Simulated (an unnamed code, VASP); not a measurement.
## Cl in VASP and in the unnamed code

```xyz
2
Lattice="0.0000 3.2087 3.2087 3.2087 0.0000 3.2087 3.2087 3.2087 0.0000" Properties=species:S:1:pos:R:3 pbc="T T T"
Cl    0.0000    0.0000    0.0000
Cl    1.6043    1.6043    1.6043
```

Change from the starting cell: volume scaled by 0.975, PAW files.

Alike in both runs: task electric field gradients; functional PBE; k mesh 14 × 14 × 14; occupations fermi-dirac, width 0.08 eV; no spin polarisation.

|  | VASP | unnamed code |
| --- | --- | --- |
| version | VASP 6.6.1 | unnamed code |
| potentials or method | VASP PAW PBE potentials, release 64 (Cl) | PAW with the unnamed code's default frozen-core files, scalar-relativistic |
| plane-wave cutoff (eV) | 520 | 420 |
| valence electrons in the cell | 14 | 14 |

VASP gave:

```
pressure (GPa) : 0.4
```

Q: Estimate the unnamed code's values.

A: Pressure (GPa): 0.5.

With one functional, cell and mesh, what is left measures potentials, basis and numerics.

How long it took:

- unnamed code: 7.4 s of wall time on 1 thread of an Intel Xeon Platinum 8259CL (Skylake/Cascade Lake), started by `dft run input.yaml --threads 1 --pin off --max-ram 2048MiB --backend cpu --events-out ev --progress --plain --runs-dir out`.

Each time is that of a single run on a shared host, so it is rough. A run may also have computed things that aren't shown. The unnamed code was a development build.
